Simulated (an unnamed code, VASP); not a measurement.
# One calculation of MgS, two programs

```
Mg S
1.0
     0.00000    2.56487    2.56487
     2.56487    0.00000    2.56487
     2.56487    2.56487    0.00000
Mg S
1 1
Direct
  0.00000 0.00000 0.00000
  0.50000 0.50000 0.50000
```

Alike in both runs: functional LDA; k mesh 8 × 8 × 8; occupations gaussian, width 0.02 eV; no spin polarisation.

The unnamed code relaxed the structure, and its values are those at the end. VASP's run is a single point on that final structure, the one shown.

```csv
,VASP,unnamed code
version,VASP 6.6.1,unnamed code
potentials or method,"VASP PAW LDA potentials, release 64 (Mg, S), cutoff 600 eV","scalar-relativistic, plane waves, PAW"
valence electrons in the cell,8,16
```

The unnamed code gave:

```
gap on the k mesh at the Fermi level (eV) : 2.65
least direct gap on the mesh (eV)         : 3.82
pressure (GPa)                            : 0.0
```

Question: Estimate VASP's values.

Answer: gap on the k mesh at the Fermi level (eV): 2.65; least direct gap on the mesh (eV): 3.84; pressure (GPa): -0.6.

LDA's correlation is that of Perdew and Zunger in VASP and of Perdew and Wang (1992) in the unnamed code. VASP's potentials hold 8 valence electrons a cell and the unnamed code's 16, so a difference there can come from the potentials and not from the codes.

Run times:

- unnamed code: 2.8 s of wall time on 2 threads of an Arm Neoverse V1, started by `dft run input.yaml --threads 2 --pin off --max-ram 5120MiB --backend cpu --events-out ev --progress --plain --runs-dir out`.

Each time is that of a single run on a shared host, so it is rough. The unnamed code's time covers its whole relaxation, of 5 steps. The unnamed code was a development build.
